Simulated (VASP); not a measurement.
# SiC (F-43m) in VASP: further runs, part 2 of 2

VASP 6.6.1.

## 5. Relaxation of cell and atoms, PBE, target pressure 10 GPa, at which the enthalpy is minimised

The input, INCAR:

```
SYSTEM = SiC
PREC     = Accurate       ! precision mode
ENCUT    = 600            ! plane-wave cutoff, eV
EDIFF    = 1E-7           ! SCF threshold, eV
ISMEAR   = -1             ! smearing method
SIGMA    = 0.02           ! smearing width, eV
LREAL    = .FALSE.        ! projectors in reciprocal space
LASPH    = .TRUE.         ! aspherical terms in the spheres
NELM     = 120            ! most SCF steps
ALGO     = Normal         ! electronic algorithm
ISIF     = 3              ! what is computed and relaxed
LWAVE    = .FALSE.        ! write WAVECAR
LCHARG   = .FALSE.        ! write CHGCAR
GGA      = PE             ! functional
IBRION   = 2              ! ionic algorithm
NSW      = 80             ! ionic steps
EDIFFG   = -0.01          ! ionic threshold
PSTRESS  = 100.0        
GGA_COMPAT= .FALSE.      
NELMIN   = 4
```

The input, KPOINTS:

```
Automatic mesh
0
G
  8 8 8
  0 0 0
```

The input, POSCAR:

```
SiC
1.0
    0.0000000000      2.1790000000      2.1790000000
    2.1790000000      0.0000000000      2.1790000000
    2.1790000000      2.1790000000      0.0000000000
Si C
1 1
Direct
    0.0000000000      0.0000000000      0.0000000000
    0.2500000000      0.2500000000      0.2500000000
```

Potentials or basis: VASP PAW PBE potentials, release 64 (Si, C).

Launch:

```sh
$ cat potpaw_PBE.64/Si/POTCAR potpaw_PBE.64/C/POTCAR > POTCAR
$ mpirun -np 1 vasp_std > vasp.out
```

OUTCAR:

```text
SYSTEM = SiC
   PREC = Accurate
   ENCUT = 600
   EDIFF = 1E-7
   ISMEAR = -1
   LREAL = .FALSE.
   LASPH = .TRUE.
   NELM = 120
   ISIF = 3
   GGA = PE
   IBRION = 2
   NSW = 80
   EDIFFG = -0.01
   PSTRESS = 100.0
   NELMIN = 4

 ion  position               nearest neighbor table
   1  0.000  0.000  0.000-   2 1.89   2 1.89   2 1.89   2 1.89
   2  0.250  0.250  0.250-   1 1.89   1 1.89   1 1.89   1 1.89

  LATTYP: Found a face centered cubic cell.
 ALAT       =     4.3580000000

  Lattice vectors:

 A1 = (   0.0000000000,   2.1790000000,   2.1790000000)
 A2 = (   2.1790000000,   0.0000000000,   2.1790000000)
 A3 = (   2.1790000000,   2.1790000000,   0.0000000000)

Analysis of symmetry for initial positions (statically):
[... 258 lines left out ...]
  energy without entropy =      -15.03432499  energy(sigma->0) =      -15.03432499

 E-fermi :   8.9093     XC(G=0): -11.4830

 val. band max:        8.4359356114   @ k =   0.0000   0.0000   0.0000
 cond. band min:       9.7650863227   @ k =   0.5000   0.5000   0.0000
 fundamental gap:      1.3291507112
 Fermi energy:         8.9092575779

 k-point     1 :       0.0000    0.0000    0.0000
  band No.  band energies     occupation
      1      -7.1970      2.00000
      2       8.4359      2.00000
      3       8.4359      2.00000
      4       8.4359      2.00000
      5      15.0105      0.00000
      6      15.9481      0.00000
      7      15.9481      0.00000
      8      15.9481      0.00000
[... 243 lines left out ...]
 k-point    24 :      -0.3750    0.2500    0.1250
  band No.  band energies     occupation
      1      -2.8582      2.00000
      2       0.4775      2.00000
      3       4.6828      2.00000
      4       6.1378      2.00000
      5      13.7449      0.00000
      6      15.9167      0.00000
      7      18.8258      0.00000
      8      19.6913      0.00000

 [... further k-points ...]

------------------------ aborting loop because EDIFF is reached ----------------------------------------

  FORCE on cell =-STRESS in cart. coord.  units (eV):
  Direction    XX          YY          ZZ          XY          YZ          ZX
  --------------------------------------------------------------------------------------
  -------------------------------------------------------------------------------------
  Total        1.2485988      1.2485988      1.2485988      0.0000000      0.0000000      0.0000000
  in kB       99.5251384     99.5251384     99.5251384      0.0000000      0.0000000      0.0000000
  external PRESSURE =      -0.4748616 kB  Pullay stress =     100.0000000 kB
[... 21 lines left out ...]
  energy  without entropy=      -15.0343249924  energy(sigma->0) =      -15.03432499

  enthalpy is  TOTEN    =       -13.7797688268 eV   P V=        1.2545561656

 reached required accuracy - stopping structural energy minimisation
```

OSZICAR:

```text
N       E                     dE             d eps       ncg     rms          rms(c)
DAV:   1     0.541189068874E+01    0.54119E+01   -0.43111E+03   480   0.932E+02
DAV:   2    -0.165166233572E+02   -0.21929E+02   -0.20635E+02   656   0.113E+02
DAV:   3    -0.169116536639E+02   -0.39503E+00   -0.39503E+00   504   0.186E+01
[... 27 lines left out ...]
DAV:   5    -0.150343260822E+02    0.72190E-05   -0.85068E-06   712   0.240E-02    0.230E-02
DAV:   6    -0.150343246232E+02    0.14590E-05   -0.71975E-07   560   0.738E-03    0.374E-03
DAV:   7    -0.150343248871E+02   -0.26390E-06   -0.11161E-07   344   0.221E-03    0.635E-04
DAV:   8    -0.150343250045E+02   -0.11739E-06   -0.79733E-09   248   0.844E-04    0.180E-04
DAV:   9    -0.150343249924E+02    0.12117E-07   -0.28327E-10   256   0.180E-04
   3 F= -.13779769E+02 E0= -.13779769E+02  d E =-.131923E-01
```

CONTCAR:

```text
SiC
   1.00000000000000
     0.0000000000000000    2.1580271222593965    2.1580271222593965
     2.1580271222593965    0.0000000000000000    2.1580271222593965
     2.1580271222593965    2.1580271222593965    0.0000000000000000
  Si              C
     1     1
Direct
     0.0000000000000000    0.0000000000000000    0.0000000000000000
     0.2500000000000000    0.2500000000000000    0.2500000000000000

  0.00000000E+00  0.00000000E+00  0.00000000E+00
  0.00000000E+00  0.00000000E+00  0.00000000E+00
```

Run time: 19 s. Hardware: 1 thread of Intel Xeon 8481C, shared host; peak memory 0.15 GiB.

Results:

```
Free energy                                                : -15.0343 eV
Relaxed volume                                             : 10.05 Å³/atom
Relaxed cell                                               : a = 3.052 Å, b = 3.052 Å, c = 3.052 Å, α = 60.00°, β = 60.00°, γ = 60.00°
Space group after relaxing (to 0.1 Å)                      : F-43m (No. 216)
Energy change on relaxing (the run minimises the enthalpy) : +11.9 meV/atom
Ionic steps                                                : 3
Pressure after relaxing                                    : 10.0 GPa
Band gap on the k mesh                                     : 1.33 eV (least direct gap 4.57 eV)
```

Step by step:
| step | energy change (eV) | largest force (eV/Å) | pressure (GPa) | volume (Å³) |
| --- | --- | --- | --- | --- |
| 1 | 0.0000 | 0.0000 | 3.08 | 20.69 |
| 2 | 0.0895 | 0.0000 | 19.69 | 19.38 |
| 3 | 0.0237 | 0.0000 | 9.95 | 20.10 |

Final structure:
```cif
data_structure
_symmetry_space_group_name_H-M 'P 1'
_symmetry_Int_Tables_number 1
_cell_length_a 3.0519
_cell_length_b 3.0519
_cell_length_c 3.0519
_cell_angle_alpha 60.000
_cell_angle_beta 60.000
_cell_angle_gamma 60.000
_cell_volume 20.10
loop_
_atom_site_label
_atom_site_type_symbol
_atom_site_fract_x
_atom_site_fract_y
_atom_site_fract_z
_atom_site_occupancy
Si1 Si 0.00000 0.00000 0.00000 1
C1 C 0.25000 0.25000 0.25000 1
```

Caveat: the cell is relaxed towards a set pressure, so the run minimises the enthalpy, not the energy.

## 6. Single point, PBE

This run uses another cell than the first one, of 10.41 Å³/atom.

The input, INCAR:

```
PREC     = Accurate       # precision mode
ENCUT    = 600            # plane-wave cutoff, eV
EDIFF    = 1E-6           # SCF threshold, eV
ISMEAR   = -1             # smearing method
SIGMA    = 0.02           # smearing width, eV
LREAL    = F              # projectors in reciprocal space
LASPH    = T              # aspherical terms in the spheres
NELM     = 120            # most SCF steps
ALGO     = Normal         # electronic algorithm
ISIF     = 2              # what is computed and relaxed
LWAVE    = F              # write WAVECAR
LCHARG   = T              # write CHGCAR
GGA      = PE             # functional
LELF     = T              # ELF
LVHAR    = T            
NBANDS   = 11             # bands
GGA_COMPAT= F
```

The input, KPOINTS:

```
regular mesh
0
Gamma
  8 8 8
```

The input, POSCAR:

```
SiC
1.0
    0.0000000000      2.1831402190      2.1831402190
    2.1831402190      0.0000000000      2.1831402190
    2.1831402190      2.1831402190      0.0000000000
Si C
1 1
Direct
    0.0000000000      0.0000000000      0.0000000000
    0.2500000000      0.2500000000      0.2500000000
```

Potentials or basis: VASP PAW PBE potentials, release 64 (Si, C).

Launch:

```sh
$ cat potpaw_PBE.64/Si/POTCAR potpaw_PBE.64/C/POTCAR > POTCAR
$ mpirun -np 1 vasp_std > vasp.out
```

Wall time 6 s (1 thread of Intel Xeon 8481C, shared host); peak memory 0.15 GiB.

Results (log left out):

```yaml
Free_energy: -15.0600 eV
Pressure: 1.8 GPa
Band_gap_on_the_k_mesh: 1.36 eV (least direct gap 4.54 eV)
```

Levels at points of the mesh, in eV from the valence-band top:
| k point | band 1 | band 2 | band 3 | band 4 | band 5 | band 6 | band 7 | band 8 | band 9 |
| --- | --- | --- | --- | --- | --- | --- | --- | --- | --- |
| (0.00, 0.00, 0.00) | -15.36 | 0.00 | 0.00 | 0.00 | 6.17 | 7.27 | 7.27 | 7.27 | 14.47 |
| (0.50, 0.00, 0.00) | -11.81 | -8.50 | -1.05 | -1.05 | 5.38 | 7.20 | 7.20 | 10.02 | 16.13 |
| (0.50, 0.50, 0.00) | -10.37 | -7.78 | -3.17 | -3.17 | 1.36 | 4.30 | 13.97 | 13.97 | 14.71 |

A k mesh can miss the band edges. PBE gaps usually lie below the measured ones, often by a third to a half.

## 7. Summary

| task | cell | gap on the mesh (eV) | pressure (GPa) |
| --- | --- | --- | --- |
| relaxation of cell and atoms | relaxed from a = 3.082 Å, angles 60.0°, 2 atoms | 1.37 | 0.0 |
| single point | a = 3.107 Å, angles 60.0°, 2 atoms | 1.38 | -2.2 |
| relaxation of cell and atoms | relaxed to 5 GPa from a = 3.082 Å, angles 60.0°, 2 atoms | 1.35 | 5.0 |
| relaxation of cell and atoms | relaxed to 10 GPa from a = 3.082 Å, angles 60.0°, 2 atoms | 1.33 | 10.0 |
| single point | a = 3.087 Å, angles 60.0°, 2 atoms | 1.36 | 1.8 |

Alike in all rows: level PBE; potentials or basis VASP PAW PBE potentials, release 64 (Si, C); no spin polarisation; k mesh 8 × 8 × 8; cutoff (eV) 600; smearing fermi-dirac 0.02 eV.

Caveats: the cell is relaxed towards a set pressure, so the run minimises the enthalpy, not the energy (at least some runs).

Absolute energies hang on the potentials; compare differences alone.
